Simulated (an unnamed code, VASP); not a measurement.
## GaBAs2: VASP beside the unnamed code

Contents of POSCAR:

```
GaBAs2
1.0
   -2.6349550274      2.6349550274      5.1058354695
    2.6349550274     -2.6349550274      5.1058354695
    2.6349550274      2.6349550274     -5.1058354695
B As Ga
2 4 2
Direct
    0.0000000000      0.0000000000      0.0000000000
    0.7500000000      0.2500000000      0.5000000000
    0.3750000000      0.3233544014      0.4483544014
    0.0733544014      0.6250000000     -0.0516455986
    0.8750000000      0.9266455986      0.5516455986
    0.6766455986      0.1250000000      0.0516455986
    0.5000000000      0.5000000000      0.0000000000
    0.2500000000      0.7500000000      0.5000000000
```

The input INCAR.step1:

```
PREC     = Accurate       # precision mode
ENCUT    = 520            # plane-wave cutoff, eV
EDIFF    = 1E-5           # SCF threshold, eV
ISMEAR   = 0              # smearing method
SIGMA    = 0.01           # smearing width, eV
LREAL    = F              # projectors in reciprocal space
LASPH    = T              # aspherical terms in the spheres
NELM     = 60             # most SCF steps
ALGO     = Normal         # electronic algorithm
ISIF     = 2              # what is computed and relaxed
LWAVE    = T              # write WAVECAR
LCHARG   = F              # write CHGCAR
GGA      = PE             # functional
NBANDS   = 36             # bands
KPAR     = 4
```

File INCAR.step2:

```
PREC     = Accurate       # precision mode
ENCUT    = 520            # plane-wave cutoff, eV
EDIFF    = 1E-6           # SCF threshold, eV
ISMEAR   = 0              # smearing method
SIGMA    = 0.01           # smearing width, eV
LREAL    = F              # projectors in reciprocal space
LASPH    = T              # aspherical terms in the spheres
NELM     = 60             # most SCF steps
ALGO     = Normal         # electronic algorithm
ISIF     = 2              # what is computed and relaxed
LWAVE    = F              # write WAVECAR
LCHARG   = F              # write CHGCAR
GGA      = PE             # functional
LHFCALC  = T              # exact exchange
HFSCREEN = 0.2079         # screening, 1/A
PRECFOCK = Fast         
ISTART   = 1            
NBANDS   = 36             # bands
KPAR     = 4
```

KPOINTS

```
regular mesh
0
Gamma
  4 4 4
```

Input for the unnamed code:

```yaml
crystal:
  lattice:
    - [-2.6349550274, 2.6349550274, 5.1058354695]
    - [2.6349550274, -2.6349550274, 5.1058354695]
    - [2.6349550274, 2.6349550274, -5.1058354695]
  atoms:
    - { symbol: B, position: [0.0, 0.0, 0.0] }
    - { symbol: As, position: [0.375, 0.3233544014, 0.4483544014] }
    - { symbol: B, position: [0.75, 0.25, 0.5] }
    - { symbol: As, position: [0.0733544014, 0.625, -0.0516455986] }
    - { symbol: Ga, position: [0.5, 0.5, 0.0] }
    - { symbol: As, position: [0.875, 0.9266455986, 0.5516455986] }
    - { symbol: Ga, position: [0.25, 0.75, 0.5] }
    - { symbol: As, position: [0.6766455986, 0.125, 0.0516455986] }
kpoints:
  mp_grid: { grid: [4, 4, 4] }
  band_path:
    path:
      - [0.0, 0.0, 0.0]
      - [0.0, 0.0, 0.5]
      - [0.25, 0.25, 0.25]
      - [0.0, 0.5, 0.0]
      - [0.5, 0.5, -0.5]
      - [0.3165813798, 0.6834186202, -0.3165813798]
      - [-0.3165813798, 0.3165813798, 0.3165813798]
      - [-0.1331627596, 0.1331627596, 0.5]
      - [0.5, 0.5, -0.1331627596]
      - [0.166667, 0.166667, -0.166667]
      - [0.05, 0.05, -0.05]
    npoints: 1
hamiltonian:
  xc: hse06
scf:
  occupations: { method: fixed }
  n_extra_bands: 6
output:
  forces: true
  stress: true
  eigenvalues: true
  write_density: true
  write_potential: true
  elf: true
  volumetric_format: npy
```

Alike in both runs: task single point; functional HSE06; k mesh 4 × 4 × 4; no spin polarisation.

```csv
,VASP,unnamed code
version,VASP 6.6.1,unnamed code
potentials or method,"VASP PAW PBE potentials, release 64 (B, As, Ga_d)","plane waves, PAW"
plane-wave cutoff (eV),520,420
occupations,"gaussian, width 0.01 eV",fixed
valence electrons in the cell,52,92
```

```csv
,VASP,unnamed code,unnamed code less VASP
gap on the k mesh at the Fermi level (eV),1.56,1.55,-0.011
pressure (GPa),-0.3,-0.1,+0.16
rms of the force components (eV/Å),0.049,0.056,+0.0069
```

VASP's potentials hold 52 valence electrons a cell and the unnamed code's 92, so a difference there can come from the potentials and not from the codes. The unnamed code's warnings: stress exchange threshold loose, stress scf threshold loose.

The k mesh is coarse, so the values compare programs but aren't converged.

Run times:

|  | VASP | unnamed code |
| --- | --- | --- |
| wall time | not given | 201 s |
| run on | 4 cores (one MPI rank each) | 4 threads |
| processor | Intel Xeon Platinum 8559C (Emerald Rapids) | AMD EPYC 7R43 (Zen 3) |
| launch command | `mpirun -np 4 vasp_std > vasp.out` | `dft run input.yaml --threads 4 --pin off --max-ram 6451MiB --backend cpu --events-out ev --progress --plain --runs-dir out` |

Each time is that of a single run on a shared host, so it is rough. A run may also have computed things that aren't shown. The unnamed code was a development build. These times show the scale of the cost.
